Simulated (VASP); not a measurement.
## Ge4Cl: single point with PBE

System: Ge4Cl, a slab with vacuum.

```xyz
10
Lattice="4.0738 0.0000 0.0000 -2.0369 3.5280 0.0000 0.0000 0.0000 29.1504" Properties=species:S:1:pos:R:3 pbc="T T T"
Ge    0.0000    0.0000    9.2099
Ge    2.0369    1.1760   10.0006
Ge    2.0369    1.1760   12.4934
Ge    0.0000    2.3520   13.3302
Ge    0.0000    2.3520   15.8202
Ge    4.0738    0.0000   16.6570
Ge    0.0000    0.0000   19.1498
Ge    2.0369    1.1760   19.9405
Cl    2.0369    1.1760   22.1189
Cl    0.0000    0.0000    7.0315
```

```json
{"Program": "VASP 6.6.1", "Task": "single point", "Functional": "PBE", "Potentials or basis": "VASP PAW PBE potentials, release 64 (Ge_d, Cl)", "Cutoff": "410 eV", "k mesh": "9 × 9 × 1", "Occupations": "gaussian, width 0.03 eV", "Spin": "no spin polarisation"}
```

```json
{
  "Largest force": "0.041 eV/Å",
  "Band gap on the k mesh": "zero (filled and empty bands touch)"
}
```

Forces in eV/Å, atoms in the order of the input:
```
Ge   0.000  0.000 -0.034
Ge   0.000  0.000 -0.004
Ge   0.000  0.000  0.001
Ge   0.000  0.000 -0.001
Ge   0.000  0.000  0.001
Ge   0.000  0.000 -0.001
Ge   0.000  0.000  0.004
Ge   0.000  0.000  0.034
Cl   0.000  0.000 -0.041
Cl   0.000  0.000  0.041
```

Levels at points of the mesh, in eV from the Fermi level:
```tsv
k point	band 61	band 62	band 63	band 64	band 65	band 66
(0.00, 0.00, 0.00)	-0.31	-0.02	0.00	0.00	0.15	0.38
```

Run time: 8 min on 1 thread of Intel(R) Xeon(R) Platinum 8259CL CPU @ 2.50GHz (Skylake/Cascade Lake), on a shared host, peak memory 0.48 GiB.
